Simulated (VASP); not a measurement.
Wanted: the native input for a VASP 6.6.1 run.

```
Task                   : single point
Functional             : PBE
Potentials or basis    : VASP PAW PBE potentials, release 64 (Sb, Se)
Cutoff                 : 500 eV
k mesh                 : 4 × 4 × 4
Occupations            : gaussian, width 0.1 eV
Spin                   : no spin polarisation
Dipole correction      : no
Further INCAR settings : ALGO = Normal; EDIFF = 1e-06; NBANDS = 22
```

The structure of Sb3Se2 lies in POSCAR:

```
Sb3Se2
1.0
    5.5771221618      0.0000000000      0.0000000000
    0.0000000000      5.5771221618      0.0000000000
    0.0000000000      0.0000000000      5.6386254857
Sb Se
3 2
Direct
    0.5000000000      0.5000000000      0.8938158412
    0.5000000000      0.0000000000      0.1414656415
    0.0000000000      0.5000000000      0.1414656415
    0.0000000000      0.0000000000      0.2068972625
    0.5000000000      0.5000000000      0.3924849533
```

The cell was generated, and may not be a known phase.

The input as run:

INCAR

```
SYSTEM = Sb3Se2
PREC = Accurate ; ENCUT = 500
EDIFF = 1E-6 ; ISMEAR = 0
SIGMA = 0.1 ; LREAL = .FALSE.
LASPH = .TRUE. ; NELM = 120
ALGO = Normal ; ISIF = 2
LWAVE = .FALSE. ; LCHARG = .FALSE.
GGA = PE ; NBANDS = 22
GGA_COMPAT = .FALSE.
```

KPOINTS

```
regular mesh
0
G
  4 4 4
  0 0 0
```

Potentials or basis: VASP PAW PBE potentials, release 64 (Sb, Se).

Run with:

```bash
$ cat potpaw_PBE.64/Sb/POTCAR potpaw_PBE.64/Se/POTCAR > POTCAR
$ mpirun -np 1 vasp_std > vasp.out
```

It gave:

```
Pressure               : 0.6 GPa
Largest force          : 0.358 eV/Å
Band gap on the k mesh : zero (an odd number of electrons rules out a gap without spin polarisation)
```

Caveat: spin-orbit coupling is left out, which moves the levels of the heavy elements; an odd number of electrons without spin polarisation forces a metal; a magnetic or distorted state may lie lower.

Run time: 56 s on 1 thread of Intel Xeon 8481C, on a shared host, peak memory 0.26 GiB.
